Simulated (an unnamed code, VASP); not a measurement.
In: VASP beside the unnamed code

```
In
1.0
    -1.83873    1.83873    1.83873
     1.83873   -1.83873    1.83873
     1.83873    1.83873   -1.83873
In
1
Direct
  0.00000 0.00000 0.00000
```

Alike in both runs: functional LDA; k mesh 12 × 12 × 12; occupations fermi-dirac, width 0.1 eV; no spin polarisation.

The unnamed code relaxed the structure, and its values are those at the end. VASP's run is a single point on that final structure, the one shown.

```csv
,VASP,unnamed code
version,VASP 6.6.1,unnamed code
potentials or method,"VASP PAW LDA potentials, release 64 (In_d), cutoff 520 eV","plane waves (420 eV) with PAW, scalar-relativistic"
valence electrons in the cell,13,13
```

|  | VASP | unnamed code | unnamed code less VASP |
| --- | --- | --- | --- |
| pressure (GPa) | 0.1 | 0.0 | -0.04 |

LDA's correlation is that of Perdew and Zunger in VASP and of Perdew and Wang (1992) in the unnamed code.
